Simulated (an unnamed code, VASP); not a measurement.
One calculation of Ta, two programs

The input INCAR:

```
PREC = Accurate
ENCUT = 500
EDIFF = 1E-7
ISMEAR = 0
SIGMA = 0.1
LREAL = F
LASPH = T
NELM = 120
ALGO = Normal
ISIF = 3
LWAVE = F
LCHARG = F
IBRION = 2
NSW = 80
EDIFFG = -0.005
GGA_COMPAT = F
NELMIN = 4
```

Contents of KPOINTS:

```
Automatic mesh
0
Gamma
  24 24 24
```

Contents of POSCAR:

```
Ta
1.0
   -1.6550000000      1.6550000000      1.6550000000
    1.6550000000     -1.6550000000      1.6550000000
    1.6550000000      1.6550000000     -1.6550000000
Ta
1
Direct
    0.0000000000      0.0000000000      0.0000000000
```

Input for the unnamed code:

```yaml
crystal:
  lattice:
    - [-1.655, 1.655, 1.655]
    - [1.655, -1.655, 1.655]
    - [1.655, 1.655, -1.655]
  atoms:
    - { symbol: Ta, position: [0.0, 0.0, 0.0] }
scf:
  occupations: { method: gaussian, width: 0.1 }
output:
  forces: true
  stress: true
  eigenvalues: true
hamiltonian:
  xc: lda
kpoints:
  mp_grid: { grid: [24, 24, 24] }
relax:
  f_tol: 0.005
  max_steps: 60
  cell: { stress_tol: 0.02 }
```

Alike in both runs: task relaxation of cell and atoms; functional LDA; k mesh 24 × 24 × 24; occupations gaussian, width 0.1 eV; no spin polarisation.

|  | VASP | unnamed code |
| --- | --- | --- |
| version | VASP 6.6.1 | unnamed code |
| potentials or method | VASP PAW LDA potentials, release 64 (Ta_sv_GW) | scalar-relativistic, plane waves, PAW |
| plane-wave cutoff (eV) | 500 | 420 |
| valence electrons in the cell | 13 | 13 |

|  | VASP | unnamed code | unnamed code less VASP |
| --- | --- | --- | --- |
| gap on the k mesh at the Fermi level, each at its own relaxed structure (eV) | none | none | - |
| relaxed volume (Å³/atom) | 17.19 | 17.21 | +0.026 |
| relaxed length of the cell vector where the two differ most in proportion (Å) | 2.816 | 2.817 | +0.0014 |

LDA's correlation is that of Perdew and Zunger in VASP and of Perdew and Wang (1992) in the unnamed code. A gap of «none» marks a metal or a gap that the smearing closes.

Neither program's run includes spin-orbit coupling.

Cost of the runs:

|  | unnamed code | VASP |
| --- | --- | --- |
| wall time | 8.6 s | not given |
| run on | 2 threads | 1 core |
| processor | Intel Xeon 6975P-C (Granite Rapids) | Intel Xeon Platinum 8375C (Ice Lake) |
| launch command | `dft run input.yaml --threads 2 --pin off --max-ram 14336MiB --backend cpu --events-out ev --progress --plain --runs-dir out` | `mpirun -np 1 vasp_std > vasp.out` |

Each run was timed once on a shared host, so it is rough. The unnamed code's time covers its whole relaxation, of 6 steps. The unnamed code was a development build.
